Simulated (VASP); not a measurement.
# CdS (P6_3mc) in VASP: phonons with r2SCAN

Aim: the phonons of CdS with r2SCAN.

Program: VASP 6.6.1. These are calculated values, not measurements. Logs are shortened: lines on timing, memory, paths and dates and some standing lists are left out, and cuts for length are marked.

### Step 1. The cell of the first run

The structure is hexagonal, space group P6_3mc (No. 186). Conventional cell: a = 4.165 Å, b = 4.165 Å, c = 6.767 Å, α = 90.00°, β = 90.00°, γ = 120.00°. Within 3.4 Å of Cd (site symmetry 3m) lie 4 S at 2.54 to 2.55 Å. S (site symmetry 3m) has 4 Cd at 2.54 to 2.55 Å within 3.4 Å.

### Step 2. Phonons, r2SCAN

The input, INCAR:

```
SYSTEM = CdS
PREC = Accurate ; ENCUT = 520
EDIFF = 1E-8 ; ISMEAR = 0
SIGMA = 0.01 ; LREAL = .FALSE.
LASPH = .TRUE. ; NELM = 60
ALGO = Normal ; ISIF = 2
LWAVE = .FALSE. ; LCHARG = .FALSE.
METAGGA = R2SCAN ; LMIXTAU = .TRUE.
IBRION = 6 ; NFREE = 2
POTIM = 0.015 ; NSW = 1
```

The input, KPOINTS:

```
regular mesh
0
G
  6 6 4
  0 0 0
```

The input, POSCAR:

```
CdS
1.0
    4.1649064916      0.0000000000      0.0000000000
   -2.0824532458      3.6069148262      0.0000000000
    0.0000000000      0.0000000000      6.7673656824
Cd S
2 2
Direct
    0.6666666667      0.3333333333      0.5000645668
    0.3333333333      0.6666666667      0.0000645668
    0.6666666667      0.3333333333      0.8769354332
    0.3333333333      0.6666666667      0.3769354332
```

Potentials or basis: VASP PAW PBE potentials, release 64 (Cd, S).

Started as:

```
$ cat potpaw_PBE.64/Cd/POTCAR potpaw_PBE.64/S/POTCAR > POTCAR
$ mpirun -np 1 vasp_std > vasp.out
```

OUTCAR:

```text
SYSTEM = CdS
   PREC = Accurate
   ENCUT = 520
   EDIFF = 1E-8
   ISMEAR = 0
   LREAL = .FALSE.
   LASPH = .TRUE.
   NELM = 60
   ISIF = 2
   METAGGA = R2SCAN
   IBRION = 6
   NFREE = 2
   POTIM = 0.015
   NSW = 1

 ion  position               nearest neighbor table
   1  0.667  0.333  0.500-   4 2.54   4 2.54   4 2.54   3 2.55
   2  0.333  0.667  0.000-   3 2.54   3 2.54   3 2.54   4 2.55
   3  0.667  0.333  0.877-   2 2.54   2 2.54   2 2.54   1 2.55
   4  0.333  0.667  0.377-   1 2.54   1 2.54   1 2.54   2 2.55

  LATTYP: Found a hexagonal cell.
 ALAT       =     4.1649064916
 C/A-ratio  =     1.6248541704

  Lattice vectors:

 A1 = (   4.1649064916,   0.0000000000,   0.0000000000)
 A2 = (  -2.0824532458,   3.6069148262,   0.0000000000)
 A3 = (   0.0000000000,   0.0000000000,   6.7673656824)

Analysis of symmetry for initial positions (statically):
=====================================================================
 Subroutine PRICEL returns:
 Original cell was already a primitive cell.

 Routine SETGRP: Setting up the symmetry group for a
 hexagonal supercell.

 Subroutine GETGRP returns: Found 12 space group operations
 (whereof  6 operations were pure point group operations)
 out of a pool of 24 trial point group operations.

The static configuration has the point symmetry C_3v.
 The point group associated with its full space group is C_6v.

Analysis of symmetry for dynamics (positions and initial velocities):
=====================================================================
 Subroutine PRICEL returns:
 Original cell was already a primitive cell.

 Routine SETGRP: Setting up the symmetry group for a
 hexagonal supercell.

 Subroutine GETGRP returns: Found 12 space group operations
 (whereof  6 operations were pure point group operations)
 out of a pool of 24 trial point group operations.

The dynamic configuration has the point symmetry C_3v.
 The point group associated with its full space group is C_6v.

 Subroutine INISYM returns: Found 12 space group operations
 (whereof  6 operations are pure point group operations),
 and found     1 'primitive' translations

----------------------------------------------------------------------------------------

                                     Primitive cell

  volume of cell :     101.6625

  direct lattice vectors                    reciprocal lattice vectors
     4.164906492  0.000000000  0.000000000     0.240101429  0.138622625  0.000000000
    -2.082453246  3.606914826  0.000000000     0.000000000  0.277245249  0.000000000
     0.000000000  0.000000000  6.767365682     0.000000000  0.000000000  0.147767986

  length of vectors
     4.164906492  4.164906492  6.767365682     0.277245249  0.277245249  0.147767986

  position of ions in fractional coordinates (direct lattice)
     0.666666667  0.333333333  0.500064567
     0.333333333  0.666666667  0.000064567
     0.666666667  0.333333333  0.876935433
     0.333333333  0.666666667  0.376935433

  ion indices of the primitive-cell ions
   primitive index   ion index
                 1           1
                 2           2
                 3           3
                 4           4

----------------------------------------------------------------------------------------

 KPOINTS: regular mesh

Automatic generation of k-mesh.
 Grid dimensions read from file:
 generate k-points for:    6    6    4

[... 40 lines left out ...]
  0.333333  0.333333  0.500000      2.000000
   k-points           NKPTS =     21   k-points in BZ     NKDIM =     21   number of bands    NBANDS=     22
   number of dos      NEDOS =    301   number of ions     NIONS =      4
   total plane-waves  NPLWV =  51200
   dimension x,y,z NGX =    32 NGY =   32 NGZ =   50
   dimension x,y,z NGXF=    64 NGYF=   64 NGZF=  100
   ions per type =               2   2
   NGX,Y,Z   is equivalent  to a cutoff of  12.77, 12.77, 12.28 a.u.
   NGXF,Y,Z  is equivalent  to a cutoff of  25.55, 25.55, 24.57 a.u.
 SYSTEM =  CdS
   PREC   = accura    normal or accurate (medium, high low for compatibility)
   ISTART =      0    job   : 0-new  1-cont  2-samecut
   ICHARG =      2    charge: 1-file 2-atom 10-const
   ISPIN  =      1    spin polarized calculation?
   LNONCOLLINEAR =      F non collinear calculations
   LSORBIT =      F    spin-orbit coupling
   LASPH  =      T    aspherical Exc in radial PAW
   ENCUT  =  520.0 eV  38.22 Ry    6.18 a.u.   7.74  7.74 12.58*2*pi/ulx,y,z
   NELM   =     60;   NELMIN=  2; NELMDL= -5     # of ELM steps
   EDIFF  = 0.1E-07   stopping-criterion for ELM
   LREAL  =      F    real-space projection
   EDIFFG = 0.1E-06   stopping-criterion for IOM
   NSW    =     85    number of steps for IOM
   IBRION =      6    ionic relax: 0-MD 1-quasi-New 2-CG
   NFREE  =      2    steps in history (QN), initial steepest desc. (CG)
   ISIF   =      2    stress and relaxation
   ISYM   =      2    0-nonsym 1-usesym 2-fastsym
   POTIM  = 0.0150    time-step for ionic-motion
   TEBEG  =    0.0;   TEEND  =   0.0 temperature during run
   PSTRESS=    0.0 pullay stress
   NELECT =      36.0000    total number of electrons
   NUPDOWN=      -1.0000    fix difference up-down
   EMIN   =  10.00;   EMAX   =-10.00  energy-range for DOS
   EFERMI =   0.00;   METHOD = LEGACY
   ISMEAR =     0;   SIGMA  =   0.01  broadening in eV -4-tet -1-fermi 0-gaus
   EFERMI_NEDOS =   21; number of points for ismear=-14 and -15
   IALGO  =     38    algorithm
   IMIX   =      4    mixing-type and parameters
     AMIX     =   0.40;   BMIX     =  1.00
     AMIX_MAG =   1.60;   BMIX_MAG =  1.00
  volume/ion in A,a.u.               =      25.42       171.51
  Fermi-wavevector in a.u.,A,eV,Ry     =   1.158214  2.188707 18.251661  1.341459
  Thomas-Fermi vector in A             =   2.294818
   LORBIT       =      0    0 simple, 1 ext, 2 COOP (PROOUT), +10 PAW based schemes
   METAGGA = R2SCAN    functional components
   LHFCALC =     F    Hartree Fock is set to
   AEXX    =    0.0000 exact exchange contribution
   IVDW    =     0    specifies the selected vdW correction
   LEPSILON=     F    determine dielectric tensor
   LRPA    =     F    only Hartree local field effects (RPA)
 finite differences with symmetry
 non-spin polarized calculation
 Gauss-broadening in eV      SIGMA  =   0.01
  energy-cutoff  :      520.00
  volume of cell :      101.66
 maximum number of plane-waves:      2786
 NGX is ok and might be reduce to    32

--------------------------------------- Ionic step        1  -------------------------------------------

 number of electron      35.9999996 magnetization

 Free energy of the ion-electron system (eV)
  ---------------------------------------------------
  ext. energy  EPLUGINS =         0.00000000
  ---------------------------------------------------
  free energy    TOTEN  =       -59.38092045 eV

  energy without entropy =      -59.38092045  energy(sigma->0) =      -59.38092045

------------------------ aborting loop because EDIFF is reached ----------------------------------------

  FORCE on cell =-STRESS in cart. coord.  units (eV):
  Direction    XX          YY          ZZ          XY          YZ          ZX
  --------------------------------------------------------------------------------------
  -------------------------------------------------------------------------------------
  Total        0.1707124      0.1707124      0.1762756      0.0000000     -0.0000000      0.0000000
  in kB        2.6903877      2.6903877      2.7780619      0.0000000     -0.0000000      0.0000000
  external PRESSURE =       2.7196124 kB  Pullay stress =       0.0000000 kB
[... 291 lines left out ...]
--------------------------------------- Ionic step        9  -------------------------------------------

 number of electron      35.9999997 magnetization

 Free energy of the ion-electron system (eV)
  ---------------------------------------------------
  ext. energy  EPLUGINS =         0.00000000
  ---------------------------------------------------
  free energy    TOTEN  =       -59.38006956 eV

  energy without entropy =      -59.38006956  energy(sigma->0) =      -59.38006956

 E-fermi :   0.8840     XC(G=0):  -9.6072

 val. band max:        0.8430039769   @ k =   0.0000   0.0000   0.0000
 cond. band min:       2.4657538326   @ k =   0.0000   0.0000   0.0000
 fundamental gap:      1.6227498557
 Fermi energy:         0.8840007505

 k-point     1 :       0.0000    0.0000    0.0000
  band No.  band energies     occupation
      1     -11.8848      2.00000
      2     -11.4697      2.00000
      3      -7.0243      2.00000
      4      -7.0099      2.00000
      5      -7.0098      2.00000
      6      -6.9216      2.00000
[... 620 lines left out ...]
  FREE ENERGIE OF THE ION-ELECTRON SYSTEM (eV)
  ---------------------------------------------------
  free  energy   TOTEN  =       -59.3800695638 eV

  energy  without entropy=      -59.3800695638  energy(sigma->0) =      -59.38006956

 INTERNAL STRAIN TENSORS FROM DISPLACED ATOMS
 ============================================

 INTERNAL STRAIN TENSOR FOR ION    1 for displacements in x,y,z  (eV/Angst):
          X           Y           Z          XY          YZ          ZX
  --------------------------------------------------------------------------------
  x     0.00000     0.00000     0.00000     5.39255     0.00000    -3.90166
  y     5.39255    -5.39255     0.00000     0.00000    -3.90166     0.00000
  z    -3.80386    -3.80386     7.39723     0.00000     0.00000     0.00000

 INTERNAL STRAIN TENSOR FOR ION    4 for displacements in x,y,z  (eV/Angst):
          X           Y           Z          XY          YZ          ZX
  --------------------------------------------------------------------------------
  x     0.00000     0.00000     0.00000    -6.70037    -0.00000     3.90548
  y    -6.70037     6.70037     0.00000     0.00000     3.90548     0.00000
  z     3.79930     3.79930    -7.45735     0.00000     0.00000     0.00000

 Eigenvectors and eigenvalues of the dynamical matrix
 ----------------------------------------------------

   1 f  =    8.921039 THz    56.052541 2PiTHz  297.573829 cm-1    36.894436 meV
             X         Y         Z           dx          dy          dz
      2.082453  1.202305  3.384120    -0.000000    0.000000    0.117220
     -0.000000  2.404610  0.000437     0.000000    0.000000   -0.117220
      2.082453  1.202305  5.934543    -0.000000   -0.000000   -0.697323
     -0.000000  2.404610  2.550860     0.000000   -0.000000    0.697323
[... 71 lines left out ...]
  12 f/i=    0.018648 THz     0.117168 2PiTHz    0.622028 cm-1     0.077122 meV
             X         Y         Z           dx          dy          dz
      2.082453  1.202305  3.384120    -0.000000   -0.000000    0.624634
     -0.000000  2.404610  0.000437    -0.000000   -0.000000    0.624634
      2.082453  1.202305  5.934543    -0.000000   -0.000000    0.331409
     -0.000000  2.404610  2.550860    -0.000000   -0.000000    0.331409

 ELASTIC MODULI CONTR FROM IONIC RELAXATION (kBar)
 Direction    XX          YY          ZZ          XY          YZ          ZX
 --------------------------------------------------------------------------------
 XX        -331.4870    136.6425    190.3405     -0.0000      0.0000     -0.0000
 YY         136.6425   -331.4870    190.3405      0.0000     -0.0000      0.0000
 ZZ         190.3405    190.3405   -371.8809     -0.0000     -0.0000      0.0000
 XY          -0.0000      0.0000     -0.0000   -234.0647      0.0000     -0.0000
 YZ           0.0000     -0.0000     -0.0000      0.0000    -95.8587      0.0000
 ZX          -0.0000      0.0000      0.0000      0.0000      0.0000    -95.8587
 --------------------------------------------------------------------------------
```

Run time: 63 min. Hardware: 1 thread of Intel Xeon 8259CL, shared host; peak memory 0.44 GiB.

Results:

```yaml
Highest_phonon_frequency_at_Γ_LO-TO_splitting_left_out: 298 cm⁻¹
```

Phonon frequencies in cm⁻¹ (negative: imaginary):
| q point | frequencies |
| --- | --- |
| (0.000, 0.000, 0.000) | -1 0 0 42 42 133 226 234 234 248 248 298 |

Caveat: the PAW data sets were made with another functional, which shifts forces and pressure a little.
